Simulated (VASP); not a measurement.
Here is a VASP 6.6.1 calculation.

The input INCAR:

```
ALGO = Normal
EDIFF = 1E-6
ENCUT = 500
GGA = CA
GGA_COMPAT = F
ISIF = 2
ISMEAR = -1
LASPH = T
LCHARG = T
LELF = T
LREAL = F
LVHAR = T
LWAVE = F
NBANDS = 18
NELM = 120
PREC = Accurate
SIGMA = 0.05
```

File KPOINTS:

```
k-points
0
Gamma
  13 13 13
```

The input POSCAR:

```
Ag
1.0
    0.0000000000      2.1847326037      2.1847326037
    2.1847326037      0.0000000000      2.1847326037
    2.1847326037      2.1847326037      0.0000000000
Ag
2
Direct
   -0.1250000000     -0.1250000000     -0.1250000000
    0.1250000000      0.1250000000      0.1250000000
```

Potentials or basis: VASP PAW LDA potentials, release 64 (Ag).

Command:

```bash
$ cat potpaw_LDA.64/Ag/POTCAR > POTCAR
$ mpirun -np 1 vasp_std > vasp.out
```

Question: What does it give for the pressure?

Answer: 465.5 GPa.

Question: Estimate the band gap on the k mesh.

Answer: Zero (bands 11 and 12 overlap by 0.75 eV).

Caveat: atoms lie so close that the PAW spheres overlap strongly, which falsifies energies and pressures; the cell stands under pressure.

The LDA single point behind this (2 atoms in its input) took 11 s (wall time) on one MPI rank of Intel Xeon (Emerald Rapids). The host was shared with other jobs.
